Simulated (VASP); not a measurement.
# Mg (Im-3m) in VASP: further runs

Runs on Mg. Level: PBEsol. Tasks: single point.

Everything below comes from runs of VASP 6.6.1. Logs are shortened: lines on timing, memory, paths and dates and some standing lists are left out, and cuts for length are marked.

## Step 1: The cell of the first run

The structure is cubic, space group Im-3m (No. 229). The conventional cell has a = 3.128 Å, b = 3.128 Å, c = 3.128 Å, α = 90.00°, β = 90.00°, γ = 90.00°. Within 3.6 Å of Mg (site symmetry m-3m) lie 14 Mg at 2.71 to 3.13 Å.

This isn't the form of Mg at room conditions, which is hcp.

## Step 2: Single point, PBEsol

The input, INCAR:

```
PREC = Accurate
ENCUT = 600
EDIFF = 1E-6
ISMEAR = 0
SIGMA = 0.1
LREAL = False
LASPH = True
NELM = 120
ALGO = Normal
ISIF = 2
LWAVE = False
LCHARG = False
GGA = PS
NBANDS = 7
GGA_COMPAT = False
```

The input, KPOINTS:

```
regular mesh
0
Gamma
  20 20 20
```

The input, POSCAR:

```
Mg
1.0
   -1.5637734509      1.5637734509      1.5637734509
    1.5637734509     -1.5637734509      1.5637734509
    1.5637734509      1.5637734509     -1.5637734509
Mg
1
Direct
    0.0000000000      0.0000000000      0.0000000000
```

Potentials or basis: VASP PAW PBE potentials, release 64 (Mg).

Run with:

```console
> cat potpaw_PBE.64/Mg/POTCAR > POTCAR
> mpirun -np 1 vasp_std > vasp.out
```

OUTCAR:

```text
PREC = Accurate
   ENCUT = 600
   EDIFF = 1E-6
   ISMEAR = 0
   LREAL = False
   LASPH = True
   NELM = 120
   ISIF = 2
   GGA = PS

 ion  position               nearest neighbor table
   1  0.000  0.000  0.000-

  LATTYP: Found a body centered cubic cell.
 ALAT       =     3.1275469018

  Lattice vectors:

 A1 = (  -1.5637734509,   1.5637734509,   1.5637734509)
 A2 = (   1.5637734509,  -1.5637734509,   1.5637734509)
 A3 = (   1.5637734509,   1.5637734509,  -1.5637734509)

Analysis of symmetry for initial positions (statically):
=====================================================================
 Subroutine PRICEL returns:
 Original cell was already a primitive cell.

 Routine SETGRP: Setting up the symmetry group for a
 body centered cubic supercell.

 Subroutine GETGRP returns: Found 48 space group operations
 (whereof 48 operations were pure point group operations)
 out of a pool of 48 trial point group operations.

The static configuration has the point symmetry O_h .

Analysis of symmetry for dynamics (positions and initial velocities):
=====================================================================
 Subroutine PRICEL returns:
 Original cell was already a primitive cell.

 Routine SETGRP: Setting up the symmetry group for a
 body centered cubic supercell.

 Subroutine GETGRP returns: Found 48 space group operations
 (whereof 48 operations were pure point group operations)
 out of a pool of 48 trial point group operations.

The dynamic configuration has the point symmetry O_h .

 Subroutine INISYM returns: Found 48 space group operations
 (whereof 48 operations are pure point group operations),
 and found     1 'primitive' translations

----------------------------------------------------------------------------------------

                                     Primitive cell

  volume of cell :      15.2961

  direct lattice vectors                    reciprocal lattice vectors
    -1.563773451  1.563773451  1.563773451     0.000000000  0.319739410  0.319739410
     1.563773451 -1.563773451  1.563773451     0.319739410  0.000000000  0.319739410
     1.563773451  1.563773451 -1.563773451     0.319739410  0.319739410  0.000000000

  length of vectors
     2.708535068  2.708535068  2.708535068     0.452179810  0.452179810  0.452179810

  position of ions in fractional coordinates (direct lattice)
     0.000000000  0.000000000  0.000000000

  ion indices of the primitive-cell ions
   primitive index   ion index
                 1           1

----------------------------------------------------------------------------------------

 KPOINTS: regular mesh

Automatic generation of k-mesh.
 Grid dimensions read from file:
 generate k-points for:   20   20   20

 Generating k-lattice:

  Cartesian coordinates                     Fractional coordinates (reciprocal lattice)
     0.000000000  0.015986970  0.015986970     0.050000000  0.000000000  0.000000000
     0.015986970  0.000000000  0.015986970     0.000000000  0.050000000  0.000000000
     0.015986970  0.015986970  0.000000000     0.000000000  0.000000000  0.050000000

  Length of vectors
     0.022608990  0.022608990  0.022608990

  Shift w.r.t. Gamma in fractional coordinates (k-lattice)
     0.000000000  0.000000000  0.000000000

 Subroutine IBZKPT returns following result:
 ===========================================

 Found    256 irreducible k-points:

 Following reciprocal coordinates:
            Coordinates               Weight
  0.000000  0.000000  0.000000      1.000000
  0.050000  0.000000  0.000000     12.000000
  0.100000  0.000000  0.000000     12.000000
  0.150000  0.000000  0.000000     12.000000
  0.200000  0.000000  0.000000     12.000000
  0.250000  0.000000  0.000000     12.000000
[... 16 lines left out ...]
  0.200000  0.100000  0.000000     48.000000
  0.250000  0.100000  0.000000     48.000000
 [... further k-points ...]
   k-points           NKPTS =    256   k-points in BZ     NKDIM =    256   number of bands    NBANDS=      7
   number of dos      NEDOS =    301   number of ions     NIONS =      1
   total plane-waves  NPLWV =  13824
   dimension x,y,z NGX =    24 NGY =   24 NGZ =   24
   dimension x,y,z NGXF=    48 NGYF=   48 NGZF=   48
   ions per type =               1
   NGX,Y,Z   is equivalent  to a cutoff of  14.73, 14.73, 14.73 a.u.
   NGXF,Y,Z  is equivalent  to a cutoff of  29.46, 29.46, 29.46 a.u.
 SYSTEM =  unknown system
   PREC   = accura    normal or accurate (medium, high low for compatibility)
   ISTART =      0    job   : 0-new  1-cont  2-samecut
   ICHARG =      2    charge: 1-file 2-atom 10-const
   ISPIN  =      1    spin polarized calculation?
   LNONCOLLINEAR =      F non collinear calculations
   LSORBIT =      F    spin-orbit coupling
   LASPH  =      T    aspherical Exc in radial PAW
   ENCUT  =  600.0 eV  44.10 Ry    6.64 a.u.   5.41  5.41  5.41*2*pi/ulx,y,z
   NELM   =    120;   NELMIN=  2; NELMDL= -5     # of ELM steps
   EDIFF  = 0.1E-05   stopping-criterion for ELM
   LREAL  =      F    real-space projection
   EDIFFG = 0.1E-04   stopping-criterion for IOM
   NSW    =      0    number of steps for IOM
   IBRION =     -1    ionic relax: 0-MD 1-quasi-New 2-CG
   NFREE  =      0    steps in history (QN), initial steepest desc. (CG)
   ISIF   =      2    stress and relaxation
   ISYM   =      2    0-nonsym 1-usesym 2-fastsym
   POTIM  = 0.5000    time-step for ionic-motion
   TEBEG  =    0.0;   TEEND  =   0.0 temperature during run
   PSTRESS=    0.0 pullay stress
   NELECT =       2.0000    total number of electrons
   NUPDOWN=      -1.0000    fix difference up-down
   EMIN   =  10.00;   EMAX   =-10.00  energy-range for DOS
   EFERMI =   0.00;   METHOD = LEGACY
   ISMEAR =     0;   SIGMA  =   0.10  broadening in eV -4-tet -1-fermi 0-gaus
   EFERMI_NEDOS =   21; number of points for ismear=-14 and -15
   IALGO  =     38    algorithm
   IMIX   =      4    mixing-type and parameters
     AMIX     =   0.40;   BMIX     =  1.00
     AMIX_MAG =   1.60;   BMIX_MAG =  1.00
  volume/ion in A,a.u.               =      15.30       103.22
  Fermi-wavevector in a.u.,A,eV,Ry     =   0.830917  1.570206  9.393777  0.690423
  Thomas-Fermi vector in A             =   1.943716
   LORBIT       =      0    0 simple, 1 ext, 2 COOP (PROOUT), +10 PAW based schemes
   GGA     = PS    functional components
   LHFCALC =     F    Hartree Fock is set to
   AEXX    =    0.0000 exact exchange contribution
   IVDW    =     0    specifies the selected vdW correction
   LEPSILON=     F    determine dielectric tensor
   LRPA    =     F    only Hartree local field effects (RPA)
 non-spin polarized calculation
 Gauss-broadening in eV      SIGMA  =   0.10
  energy-cutoff  :      600.00
  volume of cell :       15.30
 maximum number of plane-waves:       532
 NGX is ok and might be reduce to    24

 number of electron       2.0000000 magnetization

 Free energy of the ion-electron system (eV)
  ---------------------------------------------------
  ext. energy  EPLUGINS =         0.00000000
  ---------------------------------------------------
  free energy    TOTEN  =        -1.20496136 eV

  energy without entropy =       -1.20404140  energy(sigma->0) =       -1.20450138

 E-fermi :   5.1974     XC(G=0):  -9.9178

 val. band max:        5.1456674239   @ k =   0.3000   0.2000   0.2000
 cond. band min:       5.2123169276   @ k =   0.3000   0.2500   0.1500
 fundamental gap:      0.0666495036
 Fermi energy:         5.1973566257

 k-point     1 :       0.0000    0.0000    0.0000
  band No.  band energies     occupation
      1      -3.7643      2.00000
      2      21.1116      0.00000
      3      21.1116      0.00000
      4      21.1116      0.00000
      5      23.6313      0.00000
      6      23.6313      0.00000
      7      25.2241      0.00000

 k-point     2 :       0.0500    0.0000    0.0000
  band No.  band energies     occupation
      1      -3.6869      2.00000
      2      20.3423      0.00000
      3      20.6760      0.00000
      4      20.9636      0.00000
      5      22.8191      0.00000
      6      23.0460      0.00000
      7      25.7480      0.00000

 k-point     3 :       0.1000    0.0000    0.0000
  band No.  band energies     occupation
      1      -3.4551      2.00000
      2      18.4370      0.00000
      3      19.7724      0.00000
      4      20.5919      0.00000
      5      22.1155      0.00000
      6      22.4686      0.00000
      7      26.2690      0.00000

 k-point     4 :       0.1500    0.0000    0.0000
  band No.  band energies     occupation
      1      -3.0707      2.00000
      2      16.2940      0.00000
      3      18.8024      0.00000
      4      20.1246      0.00000
      5      21.2327      0.00000
      6      22.3132      0.00000
      7      26.4063      0.00000

 k-point     5 :       0.2000    0.0000    0.0000
  band No.  band energies     occupation
      1      -2.5365      2.00000
      2      14.1833      0.00000
      3      17.9018      0.00000
      4      19.6519      0.00000
      5      20.4554      0.00000
      6      22.1029      0.00000
      7      26.5854      0.00000

 k-point     6 :       0.2500    0.0000    0.0000
  band No.  band energies     occupation
      1      -1.8565      2.00000
      2      12.1614      0.00000
      3      17.1155      0.00000
      4      19.2215      0.00000
      5      19.7966      0.00000
      6      21.7983      0.00000
      7      27.0199      0.00000

 k-point     7 :       0.3000    0.0000    0.0000
  band No.  band energies     occupation
      1      -1.0356      2.00000
      2      10.2451      0.00000
      3      16.4615      0.00000
      4      18.8562      0.00000
      5      19.2594      0.00000
      6      21.4423      0.00000
      7      27.6866      0.00000
[... 121 lines left out ...]
 k-point    20 :       0.4500    0.0500    0.0000
  band No.  band energies     occupation
      1       2.7786      2.00000
      2       4.6307      2.00000
      3      14.6643      0.00000
      4      17.8661      0.00000
      5      18.7219      0.00000
      6      21.3284      0.00000
      7      28.6134      0.00000

 k-point    21 :       0.1000    0.1000    0.0000
  band No.  band energies     occupation
      1      -2.8412      2.00000
      2      15.9885      0.00000
      3      16.9453      0.00000
      4      19.7579      0.00000
      5      21.5108      0.00000
      6      23.1354      0.00000
      7      26.3256      0.00000

 k-point    22 :       0.1500    0.1000    0.0000
  band No.  band energies     occupation
      1      -2.3090      2.00000
      2      14.1717      0.00000
      3      15.8645      0.00000
      4      19.1918      0.00000
      5      21.2128      0.00000
      6      23.2252      0.00000
      7      26.0402      0.00000

 k-point    23 :       0.2000    0.1000    0.0000
  band No.  band energies     occupation
      1      -1.6315      2.00000
      2      12.2480      0.00000
      3      15.0668      0.00000
      4      18.6602      0.00000
      5      20.7964      0.00000
      6      23.2979      0.00000
      7      25.8425      0.00000

 k-point    24 :       0.2500    0.1000    0.0000
  band No.  band energies     occupation
      1      -0.8138      2.00000
      2      10.3797      0.00000
      3      14.4327      0.00000
      4      18.1984      0.00000
      5      20.3655      0.00000
      6      23.2871      0.00000
      7      25.9505      0.00000

 [... further k-points ...]

------------------------ aborting loop because EDIFF is reached ----------------------------------------

  FORCE on cell =-STRESS in cart. coord.  units (eV):
  Direction    XX          YY          ZZ          XY          YZ          ZX
  --------------------------------------------------------------------------------------
  -------------------------------------------------------------------------------------
  Total        2.8960286      2.8960286      2.8960286      0.0000000      0.0000000      0.0000000
  in kB      303.3415743    303.3415743    303.3415743      0.0000000      0.0000000      0.0000000
  external PRESSURE =     303.3415743 kB  Pullay stress =       0.0000000 kB

 VOLUME and BASIS-vectors are now :
 -----------------------------------------------------------------------------
  energy-cutoff  :      600.00
  volume of cell :       15.30
      direct lattice vectors                 reciprocal lattice vectors
    -1.563773451  1.563773451  1.563773451     0.000000000  0.319739410  0.319739410
     1.563773451 -1.563773451  1.563773451     0.319739410  0.000000000  0.319739410
     1.563773451  1.563773451 -1.563773451     0.319739410  0.319739410  0.000000000

 POSITION                                       TOTAL-FORCE (eV/Angst)
 -----------------------------------------------------------------------------------
      0.00000      0.00000      0.00000         0.000000      0.000000      0.000000
 -----------------------------------------------------------------------------------
    total drift:                                0.000000      0.000000      0.000000

  FREE ENERGIE OF THE ION-ELECTRON SYSTEM (eV)
  ---------------------------------------------------
  free  energy   TOTEN  =        -1.2049613631 eV

  energy  without entropy=       -1.2040414041  energy(sigma->0) =       -1.20450138
```

It took 17 s on 1 thread of Intel Xeon (Emerald Rapids), shared host; peak memory 0.17 GiB.

Results:

```yaml
Free_energy: -1.2050 eV
Pressure: 30.3 GPa
Band_gap_on_the_k_mesh: zero (bands 1 and 2 overlap by 4.90 eV)
```

Caveat: the cell stands under pressure; the PAW data sets were made with another functional, which shifts forces and pressure a little.

## Step 3: Single point, PBEsol

This run uses another cell than the first one, of 12.13 Å³/atom.

The input, INCAR:

```
ALGO = Normal ; EDIFF = 1E-6
ENCUT = 600 ; GGA = PS
GGA_COMPAT = False ; ISIF = 2
ISMEAR = 0 ; LASPH = True
LCHARG = False ; LREAL = False
LWAVE = False ; NBANDS = 7
NELM = 120 ; PREC = Accurate
SIGMA = 0.1
```

The input, KPOINTS:

```
k-points
0
Gamma
  20 20 20
```

The input, POSCAR:

```
Mg
1.0
   -1.4474650232      1.4474650232      1.4474650232
    1.4474650232     -1.4474650232      1.4474650232
    1.4474650232      1.4474650232     -1.4474650232
Mg
1
Direct
    0.0000000000      0.0000000000      0.0000000000
```

Potentials or basis: VASP PAW PBE potentials, release 64 (Mg).

Run with:

```console
> cat potpaw_PBE.64/Mg/POTCAR > POTCAR
> mpirun -np 1 vasp_std > vasp.out
```

Wall time 15 s (1 thread of Intel Xeon 8481C, shared host); peak memory 0.14 GiB.

The run converged. Its results:

```
Free energy            : -0.2187 eV
Pressure               : 76.4 GPa
Band gap on the k mesh : zero (bands 1 and 2 overlap by 4.79 eV)
```

Levels at points of the mesh, in eV from the Fermi level:
```
           k point  band 1  band 2  band 3  band 4
(0.00, 0.00, 0.00)  -10.19   17.90   17.90   17.90
(0.50, 0.00, 0.00)   -2.42   -0.97   11.05   15.15
(0.50, 0.50, 0.50)    3.82    3.82    6.46    6.46
```

Caveat: the cell stands under pressure; the PAW data sets were made with another functional, which shifts forces and pressure a little.

(Continued in part 2 of 2.)

The gap in the log of VASP goes by the Fermi energy; the results here count the filled bands.